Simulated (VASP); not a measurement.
Set up this calculation in VASP 6.6.1, as the native input.

```
Task                   : single point
Functional             : r2SCAN
Potentials or basis    : VASP PAW PBE potentials, release 64 (Si, Au, Cd)
Cutoff                 : 520 eV
k mesh                 : 3 × 3 × 3, shifted
Occupations            : fermi-dirac, width 0.0912 eV
Spin                   : no spin polarisation
Dipole correction      : no
Further INCAR settings : ALGO = Normal; EDIFF = 1e-06; NBANDS = 66
```

System: CdSiAu.

```
Si Au Cd
1.0
     6.67454    0.52432   -0.04594
    -0.98131    6.39780   -0.44832
    -0.37195   -2.17269    6.86953
Si Au Cd
4 4 4
Cartesian
  3.4480 3.2842 1.8358
  4.5646 0.6740 6.2950
  6.4192 0.0360 1.5848
  4.0481 0.7149 0.6835
  2.1959 2.1647 6.0720
  4.7811 3.4490 5.3732
  0.8491 0.6765 3.9281
  1.5383 5.3346 1.7808
  4.5202 1.1044 3.4637
  1.1394 1.9117 1.1348
  -0.7542 3.6073 2.7290
  0.7169 4.6334 5.1124
```

One way to write it, as run:

POSCAR

```
CdSiAu
1.0
    6.6745400000      0.5243210000     -0.0459400000
   -0.9813120000      6.3977970000     -0.4483190000
   -0.3719450000     -2.1726940000      6.8695260000
Si Au Cd
4 4 4
Direct
    0.6172050000      0.5674890000      0.3084040000
    0.7897260000      0.3616320000      0.9452460000
    0.9759250000      0.0063580000      0.2376460000
    0.6269970000      0.0977430000      0.1100720000
    0.4710200000      0.6146130000      0.9271700000
    0.8734870000      0.7517730000      0.8370780000
    0.2028780000      0.2901930000      0.5921060000
    0.3823980000      0.9115800000      0.3212820000
    0.7493870000      0.2905770000      0.5281860000
    0.2318300000      0.3440540000      0.1891990000
    0.0166030000      0.7132350000      0.4439150000
    0.2958800000      0.9749950000      0.8098290000
```

INCAR.step1

```
SYSTEM = CdSiAu
ALGO = Normal
EDIFF = 1E-4
ENCUT = 520
GGA = PE
ISMEAR = -1
LASPH = .True.
LCHARG = .False.
LREAL = .False.
LWAVE = .True.
NBANDS = 66
NELM = 80
PREC = Accurate
SIGMA = 0.0912
```

INCAR.step2

```
SYSTEM = CdSiAu
ALGO = Normal
EDIFF = 1E-6
ENCUT = 520
ISIF = 2
ISMEAR = -1
ISTART = 1
LASPH = .True.
LCHARG = .True.
LELF = .True.
LMIXTAU = .True.
LREAL = .False.
LVHAR = .True.
LWAVE = .False.
METAGGA = R2SCAN
NBANDS = 66
NELM = 80
PREC = Accurate
SIGMA = 0.0912
```

KPOINTS

```
Automatic mesh
0
Gamma
  3 3 3
  0.5 0 0
```

Potentials or basis: VASP PAW PBE potentials, release 64 (Si, Au, Cd).

Launch:

```sh
$ cat potpaw_PBE.64/Si/POTCAR potpaw_PBE.64/Au/POTCAR potpaw_PBE.64/Cd/POTCAR > POTCAR
$ cp INCAR.step1 INCAR
$ mpirun -np 1 vasp_std > vasp.out
$ cp INCAR.step2 INCAR
$ mpirun -np 1 vasp_std > vasp.out
```

It gave:

```json
{
  "Pressure": "-8.5 GPa",
  "Largest force": "1.234 eV/Å",
  "Band gap on the k mesh": "zero (bands 54 and 55 overlap by 0.43 eV)"
}
```

Caveat: the PAW data sets were made with another functional, which shifts forces and pressure a little; spin-orbit coupling is left out, which moves the levels of the heavy elements.

Wall time 12 min on 1 thread of Intel(R) Xeon(R) Platinum 8488C (Sapphire Rapids) (shared host), peak memory 0.47 GiB.
